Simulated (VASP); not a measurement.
# W (Im-3m) in VASP: notebook

The runs below take W through elastic constants, vibrations by perturbation theory, with LDA, PBEsol, revPBE+U.

Program: VASP 6.6.1. These are calculated values, not measurements. Logs are shortened: lines on timing, memory, paths and dates and some standing lists are left out, and cuts for length are marked.

### 1 The cell of the first run

Symmetry: Im-3m, No. 229, cubic system. Conventional cell: a = 3.165 Å, b = 3.165 Å, c = 3.165 Å, α = 90.00°, β = 90.00°, γ = 90.00°. W (site symmetry m-3m) has 14 W at 2.74 to 3.16 Å within 3.6 Å.

### 2 Elastic constants, LDA

Input file INCAR:

```
ALGO     = Fast           # electronic algorithm
EDIFF    = 1E-8           # SCF threshold, eV
ENCUT    = 600            # plane-wave cutoff, eV
IBRION   = 6              # ionic algorithm
ISIF     = 3              # what is computed and relaxed
ISMEAR   = -1             # smearing method
LASPH    = T              # aspherical terms in the spheres
LCHARG   = T              # write CHGCAR
LREAL    = F              # projectors in reciprocal space
LWAVE    = F              # write WAVECAR
NBANDS   = 13             # bands
NELM     = 80             # most SCF steps
NFREE    = 2            
NSW      = 1              # ionic steps
POTIM    = 0.015          # step
PREC     = Accurate       # precision mode
SIGMA    = 0.05           # smearing width, eV
```

Input file KPOINTS:

```
k-points
0
Gamma
  9 9 9
```

Input file POSCAR:

```
W
1.0
   -1.5823450000      1.5823450000      1.5823450000
    1.5823450000     -1.5823450000      1.5823450000
    1.5823450000      1.5823450000     -1.5823450000
W
1
Direct
    0.0000000000      0.0000000000      0.0000000000
```

Potentials or basis: VASP PAW LDA potentials, release 64 (W_sv).

The run is started by

```
$ cat potpaw_LDA.64/W_sv/POTCAR > POTCAR
$ mpirun -np 1 vasp_std > vasp.out
```

OUTCAR:

```text
EDIFF = 1E-8
   ENCUT = 600
   IBRION = 6
   ISIF = 3
   ISMEAR = -1
   LASPH = T
   LREAL = F
   NELM = 80
   NFREE = 2
   NSW = 1
   POTIM = 0.015
   PREC = Accurate

 ion  position               nearest neighbor table
   1  0.000  0.000  0.000-

  LATTYP: Found a body centered cubic cell.
 ALAT       =     3.1646900000

  Lattice vectors:

 A1 = (  -1.5823450000,   1.5823450000,   1.5823450000)
 A2 = (   1.5823450000,  -1.5823450000,   1.5823450000)
 A3 = (   1.5823450000,   1.5823450000,  -1.5823450000)

Analysis of symmetry for initial positions (statically):
=====================================================================
 Subroutine PRICEL returns:
 Original cell was already a primitive cell.

 Routine SETGRP: Setting up the symmetry group for a
 body centered cubic supercell.

 Subroutine GETGRP returns: Found 48 space group operations
 (whereof 48 operations were pure point group operations)
 out of a pool of 48 trial point group operations.

The static configuration has the point symmetry O_h .

Analysis of symmetry for dynamics (positions and initial velocities):
=====================================================================
 Subroutine PRICEL returns:
 Original cell was already a primitive cell.

 Routine SETGRP: Setting up the symmetry group for a
 body centered cubic supercell.

 Subroutine GETGRP returns: Found 48 space group operations
 (whereof 48 operations were pure point group operations)
 out of a pool of 48 trial point group operations.

The dynamic configuration has the point symmetry O_h .

 Subroutine INISYM returns: Found 48 space group operations
 (whereof 48 operations are pure point group operations),
 and found     1 'primitive' translations

----------------------------------------------------------------------------------------

                                     Primitive cell

  volume of cell :      15.8476

  direct lattice vectors                    reciprocal lattice vectors
    -1.582345000  1.582345000  1.582345000     0.000000000  0.315986716  0.315986716
     1.582345000 -1.582345000  1.582345000     0.315986716  0.000000000  0.315986716
     1.582345000  1.582345000 -1.582345000     0.315986716  0.315986716  0.000000000

  length of vectors
     2.740701935  2.740701935  2.740701935     0.446872699  0.446872699  0.446872699

  position of ions in fractional coordinates (direct lattice)
     0.000000000  0.000000000  0.000000000

  ion indices of the primitive-cell ions
   primitive index   ion index
                 1           1

----------------------------------------------------------------------------------------

 KPOINTS: k-points

Automatic generation of k-mesh.
 Grid dimensions read from file:
 generate k-points for:    9    9    9

 Generating k-lattice:

  Cartesian coordinates                     Fractional coordinates (reciprocal lattice)
     0.000000000  0.035109635  0.035109635     0.111111111  0.000000000  0.000000000
     0.035109635  0.000000000  0.035109635     0.000000000  0.111111111  0.000000000
     0.035109635  0.035109635  0.000000000     0.000000000  0.000000000  0.111111111

  Length of vectors
[... 95 lines left out ...]
--------------------------------------- Ionic step        1  -------------------------------------------

 number of electron      14.0000001 magnetization

 Free energy of the ion-electron system (eV)
  ---------------------------------------------------
  ext. energy  EPLUGINS =         0.00000000
  ---------------------------------------------------
  free energy    TOTEN  =       -14.11303992 eV

  energy without entropy =      -14.10435441  energy(sigma->0) =      -14.10869716

------------------------ aborting loop because EDIFF is reached ----------------------------------------

  FORCE on cell =-STRESS in cart. coord.  units (eV):
  Direction    XX          YY          ZZ          XY          YZ          ZX
  --------------------------------------------------------------------------------------
  -------------------------------------------------------------------------------------
  Total       -0.7150913     -0.7150913     -0.7150913     -0.0000000     -0.0000000      0.0000000
  in kB      -72.2950524    -72.2950524    -72.2950524     -0.0000000     -0.0000000      0.0000000
  external PRESSURE =     -72.2950524 kB  Pullay stress =       0.0000000 kB
[... 86 lines left out ...]
  FREE ENERGIE OF THE ION-ELECTRON SYSTEM (eV)
  ---------------------------------------------------
  free  energy   TOTEN  =       -14.1183015196 eV

  energy  without entropy=      -14.1101511029  energy(sigma->0) =      -14.11422631

[... ionic steps 4 to 12 ...]

--------------------------------------- Ionic step       13  -------------------------------------------

 number of electron      14.0000001 magnetization

------------------------ aborting loop because EDIFF is reached ----------------------------------------
[... 65 lines left out ...]
--------------------------------------- Ionic step       15  -------------------------------------------

 number of electron      14.0000001 magnetization

 Free energy of the ion-electron system (eV)
  ---------------------------------------------------
  ext. energy  EPLUGINS =         0.00000000
  ---------------------------------------------------
  free energy    TOTEN  =       -14.11303969 eV

  energy without entropy =      -14.10435417  energy(sigma->0) =      -14.10869693

 E-fermi :  11.3582     XC(G=0): -13.8315

 val. band max:       11.1682245510   @ k =   0.4444   0.1111   0.0000
 cond. band min:      11.3871969004   @ k =  -0.2222   0.3333   0.1111
 fundamental gap:      0.2189723494
 Fermi energy:        11.3582287109

 k-point     1 :       0.0000    0.0000    0.0000
  band No.  band energies     occupation
      1     -62.4311      2.00000
      2     -26.2380      2.00000
      3     -26.2380      2.00000
      4     -26.2380      2.00000
      5       1.7739      2.00000
      6      10.0567      2.00000
      7      10.0567      2.00000
      8      10.0567      2.00000
      9      13.5054      0.00000
     10      13.5054      0.00000
     11      25.8985      0.00000
     12      25.8985      0.00000
     13      25.8985      0.00000
[... 354 lines left out ...]
  band No.  band energies     occupation
      1     -62.2676      2.00000
      2     -27.4170      2.00000
      3     -26.8662      2.00000
      4     -26.4494      2.00000
      5       6.3116      2.00000
      6       8.6532      2.00000
      7       9.1393      2.00000
      8      12.2030      0.00000
      9      15.7451      0.00000
     10      19.0565      0.00000
     11      21.3826      0.00000
     12      25.6310      0.00000
     13      27.8672      0.00000

 [... further k-points ...]
[... 5 lines left out ...]
  --------------------------------------------------------------------------------------
  -------------------------------------------------------------------------------------
  Total       -0.7145688     -0.7145688     -0.7145688     -0.0000000      0.0000000      0.0000000
  in kB      -72.2422221    -72.2422221    -72.2422221     -0.0000000      0.0000000      0.0000000
  external PRESSURE =     -72.2422221 kB  Pullay stress =       0.0000000 kB
[... 16 lines left out ...]
  FREE ENERGIE OF THE ION-ELECTRON SYSTEM (eV)
  ---------------------------------------------------
  free  energy   TOTEN  =       -14.1130396924 eV

  energy  without entropy=      -14.1043541651  energy(sigma->0) =      -14.10869693

 INTERNAL STRAIN TENSORS FROM STRAINED CELLS
 ============================================

 INTERNAL STRAIN TENSOR FOR ION    1 for displacements in x,y,z  (eV/Angst):
          X           Y           Z          XY          YZ          ZX
  --------------------------------------------------------------------------------
  x     0.00000     0.00000    -0.00000     0.00000     0.00000     0.00000
  y    -0.00000     0.00000     0.00000    -0.00000     0.00000    -0.00000
  z    -0.00000    -0.00000    -0.00000     0.00000     0.00000     0.00000

 INTERNAL STRAIN TENSORS FROM DISPLACED ATOMS
 ============================================

 INTERNAL STRAIN TENSOR FOR ION    1 for displacements in x,y,z  (eV/Angst):
          X           Y           Z          XY          YZ          ZX
  --------------------------------------------------------------------------------
  x     0.00000     0.00000     0.00000     0.00000     0.00000     0.00000
  y     0.00000     0.00000     0.00000     0.00000     0.00000     0.00000
  z     0.00000     0.00000     0.00000     0.00000     0.00000     0.00000

 Eigenvectors and eigenvalues of the dynamical matrix
 ----------------------------------------------------

   1 f/i=    0.000000 THz     0.000000 2PiTHz    0.000000 cm-1     0.000000 meV
             X         Y         Z           dx          dy          dz
      0.000000  0.000000  0.000000     0.380750   -0.924678    0.000000

   2 f/i=    0.000000 THz     0.000000 2PiTHz    0.000000 cm-1     0.000000 meV
             X         Y         Z           dx          dy          dz
      0.000000  0.000000  0.000000    -0.924678   -0.380750    0.000000

   3 f/i=    0.000000 THz     0.000000 2PiTHz    0.000000 cm-1     0.000000 meV
             X         Y         Z           dx          dy          dz
      0.000000  0.000000  0.000000     0.000000    0.000000    1.000000

--------------------------------------------------------------------------------------------------------

 ELASTIC MODULI CONTR FROM IONIC RELAXATION (kBar)
 Direction    XX          YY          ZZ          XY          YZ          ZX
 --------------------------------------------------------------------------------
 XX           0.0000      0.0000      0.0000      0.0000      0.0000      0.0000
 YY           0.0000      0.0000      0.0000      0.0000      0.0000      0.0000
 ZZ           0.0000      0.0000      0.0000      0.0000      0.0000      0.0000
 XY           0.0000      0.0000      0.0000      0.0000      0.0000      0.0000
 YZ           0.0000      0.0000      0.0000      0.0000      0.0000      0.0000
 ZX           0.0000      0.0000      0.0000      0.0000      0.0000      0.0000
 --------------------------------------------------------------------------------

 TOTAL ELASTIC MODULI (kBar)
 Direction    XX          YY          ZZ          XY          YZ          ZX
 --------------------------------------------------------------------------------
 XX        4886.8914   2265.0749   2265.0749      0.0000      0.0000     -0.0000
 YY        2265.0749   4886.8914   2265.0749     -0.0000      0.0000     -0.0000
 ZZ        2265.0749   2265.0749   4886.8914      0.0000     -0.0000     -0.0000
 XY           0.0000     -0.0000      0.0000    996.6667      0.0000      0.0000
 YZ           0.0000      0.0000     -0.0000      0.0000    996.6667      0.0000
 ZX          -0.0000     -0.0000     -0.0000      0.0000      0.0000    996.6667
 --------------------------------------------------------------------------------
```

Run time: 5.2 min. Hardware: 1 thread of Intel Xeon 6975P-C, shared host; peak memory 0.21 GiB.

Results:

```
Elastic constants C11, C12, C44 : 481, 219, 100 GPa
Voigt bulk modulus              : 307 GPa
```

Elastic tensor in Voigt notation (GPa, in the Cartesian axes of the cell as first typed):
```
481 219 219   0   0   0
219 481 219   0   0   0
219 219 481   0   0   0
  0   0   0 100   0   0
  0   0   0   0 100   0
  0   0   0   0   0 100
```

Clamped-ion elastic tensor (GPa):
```
481 219 219   0   0   0
219 481 219   0   0   0
219 219 481   0   0   0
  0   0   0 100   0   0
  0   0   0   0 100   0
  0   0   0   0   0 100
```

On the elastic constants: the cell is under a tension of 7.2 GPa (a pressure of −7.2 GPa), the mean of the first three numbers on OUTCAR's first "in kB" line. By the convention of its IBRION = 6 tables, VASP leaves the pressure out of the nine constants of the upper-left block (C11, C12, …, C33). The slopes of stress against strain, which give the moduli and decide stability, include it. So 7.2 GPa was taken from those nine, and the others, such as C44, are unchanged. That makes C11 481 GPa in place of 489, and the Voigt bulk modulus 307 GPa in place of 314. The table in the OUTCAR excerpt is as VASP printed it.

Caveat: the cell is under stress, which shifts elastic constants; spin-orbit coupling is left out, which moves the levels of the heavy elements.

(Part 1 of 2 ends here.)
